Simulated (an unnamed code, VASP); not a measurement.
## Two plane-wave programs on Re3Br

```
CELL_PARAMETERS angstrom
4.61019 0.00000 0.00000
0.00000 4.61019 0.00000
0.00000 0.00000 2.94644
ATOMIC_POSITIONS crystal
Re 0.50000 0.00000 0.50000
Re 0.00000 0.50000 0.50000
Re 0.50000 0.50000 0.00000
Br 0.00000 0.00000 0.00000
```

Change from the starting cell: species swapped into the Mg3Cd type (Pm-3m, No. 221).

Alike in both runs: task relaxation of cell and atoms; functional PBE; k mesh 10 × 10 × 16; occupations gaussian, width 0.1 eV; no spin polarisation.

```csv
,VASP,unnamed code
version,VASP 6.6.1,unnamed code
potentials or method,"VASP PAW PBE potentials, release 64 (Re, Br)","scalar-relativistic, plane waves, PAW"
plane-wave cutoff (eV),600,420
valence electrons in the cell,28,52
```

```csv
,VASP,unnamed code,unnamed code less VASP
"gap on the k mesh at the Fermi level, each at its own relaxed structure (eV)",none,none,-
relaxed volume (Å³/atom),15.65,15.66,+0.006
relaxed length of the cell vector where the two differ most in proportion (Å),2.931,2.929,-0.0020
```

A gap of «none» marks a metal or a gap that the smearing closes. VASP's potentials hold 28 valence electrons a cell and the unnamed code's 52, so a difference there can come from the potentials and not from the codes.

Neither program's run includes spin-orbit coupling.

Time and hardware:

|  | VASP | unnamed code |
| --- | --- | --- |
| wall time | not given | 108 s |
| run on | 1 core | 1 thread |
| processor | Intel Xeon 8259CL | Arm Neoverse V1 |
| launch command | `mpirun -np 1 vasp_std > vasp.out` | `dft run input.yaml --threads 1 --pin off --max-ram 2048MiB --backend cpu --events-out ev --progress --plain --runs-dir out` |

Each time is that of a single run on a shared host, so it is rough. The unnamed code's time covers its whole relaxation, of 5 steps. The unnamed code was a development build.
